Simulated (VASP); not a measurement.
Wanted: the native input for a VASP 6.6.1 run.

| Quantity | Value |
| --- | --- |
| Task | density of states |
| Functional | PBE |
| Potentials or basis | VASP PAW PBE potentials, release 64 (Al) |
| Cutoff | 520 eV |
| k mesh | 14 × 14 × 1 |
| Occupations | fermi-dirac, width 0.08 eV |
| Spin | no spin polarisation |
| Dipole correction | yes |
| k mesh for the DOS | 21 × 21 × 1 |
| Occupations for the DOS | tetrahedron |
| Further INCAR settings | ALGO = Normal; EDIFF = 1e-06; NBANDS = 18 |

The system is Al, a slab with vacuum.

```xyz
6
Lattice="2.8575 0.0000 0.0000 0.0000 2.8575 0.0000 0.0000 0.0000 26.1027" Properties=species:S:1:pos:R:3 pbc="T T T"
Al    0.7144    0.7144    8.0000
Al    2.1431    2.1431   10.0205
Al    0.7144    0.7144   12.0411
Al    2.1431    2.1431   14.0616
Al    0.7144    0.7144   16.0822
Al    2.1431    2.1431   18.1027
```

The input as run:

POSCAR

```
Al
1.0
    2.8574853682      0.0000000000      0.0000000000
    0.0000000000      2.8574853682      0.0000000000
    0.0000000000      0.0000000000     26.1027000000
Al
6
Direct
    0.2500000000      0.2500000000      0.3064810076
    0.7500000000      0.7500000000      0.3838886046
    0.2500000000      0.2500000000      0.4612962015
    0.7500000000      0.7500000000      0.5387037985
    0.2500000000      0.2500000000      0.6161113954
    0.7500000000      0.7500000000      0.6935189924
```

INCAR.step1

```
SYSTEM = Al
PREC     = Accurate       ! precision mode
ENCUT    = 520            ! plane-wave cutoff, eV
EDIFF    = 1E-6           ! SCF threshold, eV
ISMEAR   = -1             ! smearing method
SIGMA    = 0.08           ! smearing width, eV
LREAL    = .False.        ! projectors in reciprocal space
LASPH    = .True.         ! aspherical terms in the spheres
NELM     = 80             ! most SCF steps
ALGO     = Normal         ! electronic algorithm
ISIF     = 2              ! what is computed and relaxed
LWAVE    = .False.        ! write WAVECAR
LCHARG   = .True.         ! write CHGCAR
LDIPOL   = .True.       
IDIPOL   = 3            
DIPOL    = 0.5 0.5 0.500
GGA      = PE             ! functional
NBANDS   = 18             ! bands
```

KPOINTS.step1

```
regular mesh
0
Gamma
  14 14 1
  0 0 0
```

INCAR.step2

```
SYSTEM = Al
PREC     = Accurate       ! precision mode
ENCUT    = 520            ! plane-wave cutoff, eV
EDIFF    = 1E-6           ! SCF threshold, eV
ISMEAR   = -5             ! smearing method
SIGMA    = 0.08           ! smearing width, eV
LREAL    = .False.        ! projectors in reciprocal space
LASPH    = .True.         ! aspherical terms in the spheres
NELM     = 80             ! most SCF steps
ALGO     = Normal         ! electronic algorithm
ISIF     = 2              ! what is computed and relaxed
LWAVE    = .False.        ! write WAVECAR
LCHARG   = .False.        ! write CHGCAR
LDIPOL   = .True.       
IDIPOL   = 3            
DIPOL    = 0.5 0.5 0.500
GGA      = PE             ! functional
LORBIT   = 11             ! projections on sites
NBANDS   = 18             ! bands
NEDOS    = 1001           ! points of the DOS
ICHARG   = 11             ! starting density
```

KPOINTS.step2

```
regular mesh
0
Gamma
  21 21 1
  0 0 0
```

Potentials or basis: VASP PAW PBE potentials, release 64 (Al).

Command:

```bash
$ cat potpaw_PBE.64/Al/POTCAR > POTCAR
$ cp INCAR.step1 INCAR
$ cp KPOINTS.step1 KPOINTS
$ mpirun -np 1 vasp_std > vasp.out
$ cp INCAR.step2 INCAR
$ cp KPOINTS.step2 KPOINTS
$ mpirun -np 1 vasp_std > vasp.out
```

Results of the run:

```
Valence electrons inside the program's atomic spheres : Al 0.76, 0.77
```

Wall time 4.9 min on 1 thread of Intel(R) Xeon(R) Platinum 8375C CPU @ 2.90GHz (Ice Lake), with other jobs on the host, peak memory 0.39 GiB.
